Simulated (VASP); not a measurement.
The system is AlNi.

```
CELL_PARAMETERS angstrom
1.93869 -1.95319 0.00000
1.93869 1.95319 0.00000
0.00000 0.00000 3.09943
ATOMIC_POSITIONS crystal
Ni 0.50000 0.50000 0.50000
Al 0.00000 0.00000 0.00000
```

```yaml
Program: VASP 6.6.1
Task: relaxation of cell and atoms
Functional: PBEsol
Dispersion: D3(BJ)
Potentials_or_basis: VASP PAW PBE potentials, release 64 (Ni, Al)
Cutoff: 600 eV
k_mesh: 10 × 10 × 9
Occupations: fermi-dirac, width 0.05 eV
Spin: collinear spin, ferromagnetic start
Starting_moments: "[1.0, 0.0] μB"
```

At the start: pressure -5.1 GPa; volume 11.74 Å³/atom.

Q: How do energy, volume and symmetry change on relaxing?

A: Over 13 steps the energy falls by 29.0 meV/atom and the volume is 11.35 Å³/atom (-3.3 %); space group P4/mmm (No. 123, to 0.1 Å) before, Pm-3m (No. 221, to 0.1 Å); moment 0.00 μB per cell.

Step by step:
| step | energy change (eV) | largest force (eV/Å) | pressure (GPa) | volume (Å³) |
| --- | --- | --- | --- | --- |
| 1 | 0.0000 | 0.0000 | -5.06 | 23.47 |
| 2 | -0.0219 | 0.0000 | 4.60 | 22.23 |
| 3 | -0.0239 | 0.0000 | 2.33 | 22.49 |
| 4 | -0.0421 | 0.0000 | 1.85 | 22.53 |
| 5 | -0.0554 | 0.0000 | 1.30 | 22.56 |
| 6 | -0.0564 | 0.0000 | 1.14 | 22.56 |
| 7 | -0.0566 | 0.0000 | 1.15 | 22.56 |
| 8 | -0.0568 | 0.0000 | -1.78 | 22.91 |
| 9 | -0.0579 | 0.0000 | -0.32 | 22.75 |
| 10 | -0.0579 | 0.0000 | -0.49 | 22.75 |
| 11 | -0.0580 | 0.0000 | 0.22 | 22.68 |
| 12 | -0.0581 | 0.0000 | -0.09 | 22.71 |
| 13 | -0.0581 | 0.0000 | -0.02 | 22.71 |

Final structure:
```
CELL_PARAMETERS angstrom
2.00149 -2.00235 0.00000
2.00149 2.00235 0.00000
0.00000 0.00000 2.83270
ATOMIC_POSITIONS crystal
Ni 0.50000 0.50000 0.50000
Al 0.00000 0.00000 0.00000
```

Caveat: the moments typed at the start vanished in this run; the PAW data sets were made with another functional, which shifts forces and pressure a little.

Run time: the PBEsol+D3(BJ) cell relaxation behind this (2 atoms in its input) took 6.6 min of wall time on one MPI rank of Intel Xeon Platinum 8488C (Sapphire Rapids). Command: `mpirun -np 1 vasp_std > vasp.out`. The host was shared with other jobs.
